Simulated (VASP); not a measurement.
TiSi18N24 (a cell with a defect): relaxation of the atoms with PBE

System: TiSi18N24 (a cell with a defect).

```
Si N Ti
1.0
     7.66339    0.00000    0.00000
    -3.83169    6.63669    0.00000
     0.00000    0.00000    8.77842
Si N Ti
18 24 1
Direct
  0.23110 0.82499 0.25000
  0.40611 0.23110 0.08333
  0.82499 0.59389 0.08333
  0.17501 0.40611 0.25000
  0.59389 0.76890 0.25000
  0.76890 0.17501 0.08333
  0.23110 0.82499 0.58333
  0.40611 0.23110 0.41667
  0.82499 0.59389 0.41667
  0.17501 0.40611 0.58333
  0.59389 0.76890 0.58333
  0.76890 0.17501 0.41667
  0.23110 0.82499 0.91667
  0.40611 0.23110 0.75000
  0.82499 0.59389 0.75000
  0.17501 0.40611 0.91667
  0.59389 0.76890 0.91667
  0.76890 0.17501 0.75000
  0.33333 0.66667 0.25000
  0.66667 0.33333 0.08333
  0.96918 0.67000 0.25000
  0.29918 0.96918 0.08333
  0.67000 0.70082 0.08333
  0.33000 0.29918 0.25000
  0.03082 0.33000 0.08333
  0.70082 0.03082 0.25000
  0.33333 0.66667 0.58333
  0.66667 0.33333 0.41667
  0.96918 0.67000 0.58333
  0.29918 0.96918 0.41667
  0.67000 0.70082 0.41667
  0.33000 0.29918 0.58333
  0.03082 0.33000 0.41667
  0.70082 0.03082 0.58333
  0.33333 0.66667 0.91667
  0.66667 0.33333 0.75000
  0.96918 0.67000 0.91667
  0.29918 0.96918 0.75000
  0.67000 0.70082 0.75000
  0.33000 0.29918 0.91667
  0.03082 0.33000 0.75000
  0.70082 0.03082 0.91667
  0.00000 0.00000 0.66667
```

```
Program                : VASP 6.6.1
Task                   : relaxation of the atoms
Functional             : PBE
Potentials or basis    : VASP PAW PBE potentials, release 64 (Si, N, Ti_sv)
Cutoff                 : 520 eV
k mesh                 : 1 × 1 × 1, shifted
Occupations            : fermi-dirac, width 0.01 eV
Spin                   : no spin polarisation
Dipole correction      : no
Further INCAR settings : LREAL = Auto; ALGO = Normal; EDIFF = 1e-07; IBRION = 2; EDIFFG = -0.02; NSW = 90
```

The energy gained by relaxing is 5.7 meV/atom, the ionic steps are 16 and the pressure after relaxing is 2.0 GPa. The largest force after relaxing is 0.012 eV/Å and the band gap on the k mesh is 0.52 eV.

Forces on the atoms (eV/Å):
```
Si  -0.008 -0.002  0.008
Si  -0.002 -0.007 -0.008
Si  -0.005  0.006 -0.008
Si   0.005 -0.006  0.008
Si   0.002  0.007  0.008
Si   0.008  0.002 -0.008
Si   0.002  0.000  0.002
Si   0.001 -0.001  0.012
Si  -0.001 -0.001  0.012
Si  -0.001  0.002  0.002
Si  -0.001 -0.002  0.002
Si   0.000  0.002  0.012
Si   0.000 -0.002 -0.012
Si   0.001  0.002 -0.002
Si   0.001 -0.002 -0.002
Si   0.001  0.001 -0.012
Si  -0.001  0.001 -0.012
Si  -0.002  0.000 -0.002
N    0.000  0.000 -0.006
N    0.000  0.000  0.006
N   -0.003  0.002  0.004
N   -0.003 -0.001 -0.004
N    0.000  0.003 -0.004
N    0.000 -0.003  0.004
N    0.003 -0.002 -0.004
N    0.003  0.001  0.004
N    0.000  0.000 -0.005
N    0.000  0.000 -0.011
N    0.006  0.001 -0.008
N    0.001  0.001 -0.010
N    0.000 -0.002 -0.010
N   -0.004  0.004 -0.008
N   -0.001  0.001 -0.010
N   -0.002 -0.005 -0.008
N    0.000  0.000  0.011
N    0.000  0.000  0.005
N    0.001 -0.001  0.010
N    0.002  0.005  0.008
N    0.004 -0.004  0.008
N    0.000  0.002  0.010
N   -0.006 -0.001  0.008
N   -0.001 -0.001  0.010
Ti   0.000  0.000  0.000
```

Stress tensor (GPa, compression positive):
```
-0.03  0.00  0.00
 0.00 -0.03  0.00
 0.00  0.00  5.96
```

The path:
```
step  energy change (eV)  largest force (eV/Å)  pressure (GPa)
   1              0.0000                0.5612            1.91
   2             -0.1413                0.4435            2.00
   3             -0.1413                0.4433            2.00
   4             -0.1850                0.5249            2.03
   5             -0.1993                0.2779            2.00
   6             -0.2251                0.2309            2.01
   7             -0.2253                0.2021            2.01
   8             -0.2400                0.1017            2.00
   9             -0.2403                0.1221            2.00
  10             -0.2438                0.0819            1.99
  11             -0.2439                0.0572            1.99
  12             -0.2461                0.0355            1.98
  13             -0.2462                0.0436            1.98
  14             -0.2468                0.0270            1.97
  15             -0.2469                0.0246            1.97
  16             -0.2471                0.0118            1.96
```

Final structure:
```
Si N Ti
1.0
     7.66339    0.00000    0.00000
    -3.83169    6.63669    0.00000
     0.00000    0.00000    8.77842
Si N Ti
18 24 1
Direct
  0.23245 0.82510 0.24870
  0.40735 0.23245 0.08464
  0.82510 0.59265 0.08464
  0.17490 0.40735 0.24870
  0.59265 0.76755 0.24870
  0.76755 0.17490 0.08464
  0.23111 0.82796 0.58093
  0.40736 0.23079 0.41387
  0.82343 0.59264 0.41387
  0.17204 0.40315 0.58093
  0.59685 0.76889 0.58093
  0.76921 0.17657 0.41387
  0.23079 0.82343 0.91946
  0.40315 0.23111 0.75240
  0.82796 0.59685 0.75240
  0.17657 0.40736 0.91946
  0.59264 0.76921 0.91946
  0.76889 0.17204 0.75240
  0.33333 0.66667 0.24733
  0.66667 0.33333 0.08600
  0.97035 0.67205 0.24995
  0.29830 0.97035 0.08339
  0.67205 0.70170 0.08339
  0.32795 0.29830 0.24995
  0.02965 0.32795 0.08339
  0.70170 0.02965 0.24995
  0.33333 0.66667 0.58327
  0.66667 0.33333 0.41571
  0.96655 0.67670 0.58113
  0.30688 0.97030 0.41308
  0.66343 0.69312 0.41308
  0.32330 0.28985 0.58113
  0.02970 0.33657 0.41308
  0.71015 0.03345 0.58113
  0.33333 0.66667 0.91763
  0.66667 0.33333 0.75006
  0.97030 0.66343 0.92025
  0.28985 0.96655 0.75220
  0.67670 0.71015 0.75220
  0.33657 0.30688 0.92025
  0.03345 0.32330 0.75220
  0.69312 0.02970 0.92025
  0.00000 0.00000 0.66667
```

Levels at points of the mesh, in eV from the valence-band top:
| k point | band 99 | band 100 | band 101 | band 102 | band 103 | band 104 | band 105 | band 106 |
| --- | --- | --- | --- | --- | --- | --- | --- | --- |
| (0.25, 0.25, 0.25) | -3.88 | -3.77 | -0.07 | -0.02 | 0.53 | 1.35 | 1.49 | 1.59 |

It took 9 min on 1 × NVIDIA H100 80GB with 1 thread of AMD EPYC 7R13 Processor (Zen 3), with other jobs on the host, peak memory 1.5 GiB.
